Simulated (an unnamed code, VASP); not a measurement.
Fe3Co: VASP beside the unnamed code

```
Fe Co
1.0
     4.02358    0.00000    0.00000
     0.00000    4.02358    0.00000
     0.00000    0.00000    2.82771
Fe Co
3 1
Direct
  0.50000 0.50000 0.00000
  0.50000 0.00000 0.50000
  0.00000 0.50000 0.50000
  0.00000 0.00000 0.00000
```

Alike in both runs: task single point; functional PBEsol; k mesh 10 × 10 × 14; occupations gaussian, width 0.02 eV; collinear spin.

|  | VASP | unnamed code |
| --- | --- | --- |
| version | VASP 6.6.1 | unnamed code |
| potentials or method | VASP PAW PBE potentials, release 64 (Fe, Co) | scalar-relativistic, plane waves, PAW |
| plane-wave cutoff (eV) | 600 | 420 |
| valence electrons in the cell | 33 | 65 |

VASP gave:

* gap on the k mesh at the Fermi level (eV): none
* pressure (GPa): -8.0
* traceless stress, the component that is largest in VASP (GPa): 0.03
* net moment per atom (μB): 2.32
* size of the moment on the site where the two differ most (μB): 1.73

Problem. What did the unnamed code give for the same quantities?

Solution. gap on the k mesh at the Fermi level (eV): none; pressure (GPa): -7.7; traceless stress, the component that is largest in VASP (GPa): 0.06; net moment per atom (μB): 2.31; size of the moment on the site where the two differ most (μB): 1.81.

VASP's potentials were made for PBE, not for PBEsol. Site moments also hang on the region over which each program counts them. A gap of «none» marks a metal or a gap that the smearing closes. VASP's potentials hold 33 valence electrons a cell and the unnamed code's 65, so a difference there can come from the potentials and not from the codes.

Run times:

- unnamed code: 88 s of wall time on 1 thread of a virtual AMD Turin (Zen 5), started by `dft run input.yaml --threads 1 --pin off --max-ram 2560MiB --backend cpu --events-out ev --progress --plain --runs-dir out`.

Each time is that of a single run on a shared host, so it is rough. A time includes anything else that the run computed. The unnamed code was a development build. These times show the scale of the cost.
